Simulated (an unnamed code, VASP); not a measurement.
**One calculation of CsP2, two programs**

File INCAR:

```
SYSTEM = CsP2
PREC     = Accurate       ! precision mode
ENCUT    = 600            ! plane-wave cutoff, eV
EDIFF    = 1E-6           ! SCF threshold, eV
ISMEAR   = 0              ! smearing method
SIGMA    = 0.1            ! smearing width, eV
LREAL    = .FALSE.        ! projectors in reciprocal space
LASPH    = .TRUE.         ! aspherical terms in the spheres
NELM     = 60             ! most SCF steps
ALGO     = Normal         ! electronic algorithm
ISIF     = 3              ! what is computed and relaxed
LWAVE    = .FALSE.        ! write WAVECAR
LCHARG   = .FALSE.        ! write CHGCAR
GGA      = PE             ! functional
IBRION   = 2              ! ionic algorithm
NSW      = 90             ! ionic steps
EDIFFG   = -0.04          ! ionic threshold
```

Contents of KPOINTS:

```
Automatic mesh
0
G
  4 4 4
  0 0 0
```

POSCAR

```
CsP2
1.0
    0.0000000000      3.3946365317      3.3946365317
    3.3946365317      0.0000000000      3.3946365317
    3.3946365317      3.3946365317      0.0000000000
Cs P
1 2
Direct
    0.0000000000      0.0000000000      0.0000000000
    0.2500000000      0.2500000000      0.2500000000
    0.7500000000      0.7500000000      0.7500000000
```

Input for the unnamed code:

```yaml
crystal:
  lattice:
    - [0.0, 3.3946365317, 3.3946365317]
    - [3.3946365317, 0.0, 3.3946365317]
    - [3.3946365317, 3.3946365317, 0.0]
  atoms:
    - { symbol: Cs, position: [0.0, 0.0, 0.0] }
    - { symbol: P, position: [0.25, 0.25, 0.25] }
    - { symbol: P, position: [0.75, 0.75, 0.75] }
basis:
  ecutwfc: 420
kpoints:
  mp_grid: { grid: [4, 4, 4] }
hamiltonian:
  xc: pbe
scf:
  occupations: { method: gaussian, width: 0.1 }
  lower_state_search: "off"
output:
  forces: true
  stress: true
  eigenvalues: true
relax:
  adjacent_minimum: "off"
  f_tol: 0.04
  max_steps: 70
  cell: { stress_tol: 0.4 }
```

Alike in both runs: task relaxation of cell and atoms; functional PBE; k mesh 4 × 4 × 4; occupations gaussian, width 0.1 eV; no spin polarisation.

```csv
,VASP,unnamed code
version,VASP 6.6.1,unnamed code
potentials or method,"VASP PAW PBE potentials, release 64 (Cs_sv, P), cutoff 600 eV","scalar-relativistic, plane waves, PAW"
valence electrons in the cell,19,19
```

```tsv
	VASP	unnamed code	unnamed code less VASP
gap on the k mesh at the Fermi level, each at its own relaxed structure (eV)	none	none	-
relaxed volume (Å³/atom)	35.01	34.01	-1.001
relaxed cell length with the largest relative difference (Å)	5.296	5.245	-0.0509
```

A gap of «none» marks a metal or a gap that the smearing closes.

The k mesh is coarse, so the values compare programs but aren't converged. Spin-orbit coupling is off throughout. Noted on VASP's run: the volume moved by over 15 %.

Run times:

- unnamed code: 4.8 s of wall time on 1 thread of an Arm Neoverse V2, started by `dft run input.yaml --threads 1 --pin off --max-ram 2560MiB --backend cpu --events-out ev --progress --plain --runs-dir out`.

Each run was timed once on a shared host, so it is rough. The unnamed code's time covers its whole relaxation, of 5 steps. The unnamed code was a development build.
